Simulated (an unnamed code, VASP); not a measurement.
## One calculation of InSb3, two programs

```
CELL_PARAMETERS angstrom
0.00000 -4.81384 0.00000
0.00000 0.00000 -4.81384
9.62767 0.00000 0.00000
ATOMIC_POSITIONS crystal
In 0.00000 0.00000 0.50000
In 0.00000 0.00000 0.00000
Sb 0.00000 0.50000 0.25000
Sb 0.00000 0.50000 0.75000
Sb 0.50000 0.50000 0.50000
Sb 0.50000 0.50000 0.00000
Sb 0.50000 0.00000 0.25000
Sb 0.50000 0.00000 0.75000
```

Alike in both runs: task single point; functional PBE; k mesh 10 × 10 × 5; occupations gaussian, width 0.15 eV; no spin polarisation.

|  | VASP | unnamed code |
| --- | --- | --- |
| version | VASP 6.6.1 | unnamed code |
| potentials or method | VASP PAW PBE potentials, release 64 (In_d, Sb) | scalar-relativistic, plane waves, PAW |
| plane-wave cutoff (eV) | 520 | 420 |
| valence electrons in the cell | 56 | 116 |

|  | VASP | unnamed code | unnamed code less VASP |
| --- | --- | --- | --- |
| gap on the k mesh at the Fermi level (eV) | none | none | - |
| pressure (GPa) | -0.1 | 0.0 | +0.09 |

A gap of «none» marks a metal or a gap that the smearing closes. VASP's potentials hold 56 valence electrons a cell and the unnamed code's 116, so a difference there can come from the potentials and not from the codes.

Neither program's run includes spin-orbit coupling.

How long it took:

- unnamed code: 42 s of wall time on 2 threads of an Intel Xeon Platinum 8175M (Skylake/Cascade Lake), started by `dft run input.yaml --threads 2 --pin off --max-ram 5120MiB --backend cpu --events-out ev --progress --plain --runs-dir out`.

Each time is that of a single run on a host shared with other jobs, which can slow it. A time includes anything else that the run computed. The unnamed code was a development build. These times show the scale of the cost.
